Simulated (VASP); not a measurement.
Crystal: MgS.

```
CELL_PARAMETERS angstrom
0.00000 2.60152 2.60152
2.60152 0.00000 2.60152
2.60152 2.60152 0.00000
ATOMIC_POSITIONS crystal
Mg 0.00000 0.00000 0.00000
S 0.50000 0.50000 0.50000
```

Program: VASP 6.6.1. Alike in all runs: task single point; potentials or basis VASP PAW PBE potentials, release 64 (Mg, S); no spin polarisation; cell as given; smearing gaussian 0.01 eV. Hardware: 1 thread of Intel Xeon 8259CL, with other jobs on the host.

Q: Order these runs on this cell by their wall time, lowest first.
A. level r2SCAN; k mesh 6 × 6 × 6; cutoff (eV) 660
B. level PBE; k mesh 4 × 4 × 4; cutoff (eV) 600
C. level PBE; k mesh 8 × 8 × 8; cutoff (eV) 600

A: B (12 s), C (26 s), A (85 s).

Caveats: some runs use coarse meshes.
